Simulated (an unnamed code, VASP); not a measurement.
# BiTe in VASP and in the unnamed code

```xyz
2
Lattice="0.0000 3.2350 3.2350 3.2350 0.0000 3.2350 3.2350 3.2350 0.0000" Properties=species:S:1:pos:R:3 pbc="T T T"
Bi    0.0000    0.0000    0.0000
Te    3.2350    3.4225    3.2350
```

Change from the starting cell: all Te atoms moved +0.188 Å, as atom 2 along Cartesian [0 1 0].

Alike in both runs: task single point; functional PBEsol; k mesh 14 × 14 × 14; occupations gaussian, width 0.15 eV; no spin polarisation.

```csv
,VASP,unnamed code
version,VASP 6.6.1,unnamed code
potentials or method,"VASP PAW PBE potentials, release 64 (Bi_d, Te)","scalar-relativistic, plane waves, PAW"
plane-wave cutoff (eV),520,420
valence electrons in the cell,21,31
```

|  | VASP | unnamed code | unnamed code less VASP |
| --- | --- | --- | --- |
| gap on the k mesh at the Fermi level (eV) | none | none | - |
| pressure (GPa) | -1.1 | -1.1 | +0.02 |
| traceless stress, the component that is largest in VASP (GPa) | 0.57 | 0.56 | -0.009 |
| rms of the force components (eV/Å) | 0.271 | 0.268 | -0.0027 |

VASP's potentials were made for PBE, not for PBEsol. Atom by atom the forces differ by 0.003 eV/Å (rms over components). A gap of «none» marks a metal or a gap that the smearing closes. VASP's potentials hold 21 valence electrons a cell and the unnamed code's 31, so a difference there can come from the potentials and not from the codes.

Spin-orbit coupling is off throughout.

Run times:

|  | VASP | unnamed code |
| --- | --- | --- |
| wall time | not given | 30 s |
| run on | 1 core | 1 thread |
| processor | Intel Xeon 6975P-C (Granite Rapids) | Intel Xeon Platinum 8259CL (Skylake/Cascade Lake) |
| launch command | `mpirun -np 1 vasp_std > vasp.out` | `dft run input.yaml --threads 1 --pin off --max-ram 2560MiB --backend cpu --events-out ev --progress --plain --runs-dir out` |

Each run was timed once on a shared host, so it is rough. A time includes anything else that the run computed. The unnamed code was a development build. These times show the scale of the cost.
